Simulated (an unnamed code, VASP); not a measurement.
# One calculation of InGaP2, two programs

File POSCAR:

```
InGaP2
1.0
    3.9638796711      0.0000000000      0.0000000000
    0.0000000000      3.9638796711      0.0000000000
    0.0000000000      0.0000000000      5.6548895809
Ga P In
1 2 1
Direct
    0.0000000000      0.0000000000      0.0000000000
    0.0000000000      0.5000000000      0.2286480191
    0.5000000000      0.0000000000      0.7713519809
    0.5000000000      0.5000000000      0.5000000000
```

Contents of INCAR.step1:

```
SYSTEM = InGaP2
PREC = Accurate
ENCUT = 550
ISMEAR = 0
SIGMA = 0.01
LREAL = .FALSE.
LASPH = .TRUE.
NELM = 120
NBANDS = 26
GGA = PE
ALGO = Normal
EDIFF = 1E-5
LWAVE = .TRUE.
LCHARG = .FALSE.
GGA_COMPAT = .FALSE.
```

Contents of INCAR.step2:

```
SYSTEM = InGaP2
PREC = Accurate
ENCUT = 550
EDIFF = 1E-6
ISMEAR = 0
SIGMA = 0.01
LREAL = .FALSE.
LASPH = .TRUE.
NELM = 120
ALGO = Normal
ISIF = 2
LWAVE = .FALSE.
LCHARG = .FALSE.
METAGGA = R2SCAN
LMIXTAU = .TRUE.
NBANDS = 26
ISTART = 1
GGA_COMPAT = .FALSE.
```

KPOINTS

```
Automatic mesh
0
G
  6 6 4
  0 0 0
```

Input for the unnamed code:

```yaml
crystal:
  lattice:
    - [3.9638796711, 0.0, 0.0]
    - [0.0, 3.9638796711, 0.0]
    - [0.0, 0.0, 5.6548895809]
  atoms:
    - { symbol: Ga, position: [0.0, 0.0, 0.0] }
    - { symbol: P, position: [0.0, 0.5, 0.2286480191] }
    - { symbol: In, position: [0.5, 0.5, 0.5] }
    - { symbol: P, position: [0.5, 0.0, 0.7713519809] }
kpoints:
  mp_grid: { grid: [6, 6, 4] }
hamiltonian:
  xc: r2scan
scf:
  occupations: { method: fixed }
  n_extra_bands: 5
output:
  forces: true
  stress: true
  eigenvalues: true
```

Alike in both runs: task single point; functional r2SCAN; k mesh 6 × 6 × 4; no spin polarisation.

```csv
,VASP,unnamed code
version,VASP 6.6.1,unnamed code
potentials or method,"VASP PAW PBE potentials, release 64 (Ga_d, P, In_d)","plane waves, PAW"
plane-wave cutoff (eV),550,500
occupations,"gaussian, width 0.01 eV",fixed
valence electrons in the cell,36,36
```

|  | VASP | unnamed code | unnamed code less VASP |
| --- | --- | --- | --- |
| gap on the k mesh at the Fermi level (eV) | 1.53 | 1.53 | +0.008 |
| pressure (GPa) | 2.4 | 2.5 | +0.11 |
| rms of the force components (eV/Å) | 0.009 | 0.014 | +0.0049 |

VASP's potentials were made for PBE, not for r2SCAN.

Run times:

|  | unnamed code | VASP |
| --- | --- | --- |
| wall time | 8.6 s | not given |
| run on | 2 threads | 1 core |
| processor | Arm Neoverse V1 | Intel Xeon 6975P-C (Granite Rapids) |
| launch command | `dft run input.yaml --threads 2 --pin off --max-ram 2764MiB --backend cpu --events-out ev --progress --plain --runs-dir out` | `mpirun -np 1 vasp_std > vasp.out` |

Each time is that of a single run on a shared host, so it is rough. A run may also have computed things that aren't shown. The unnamed code was a development build.
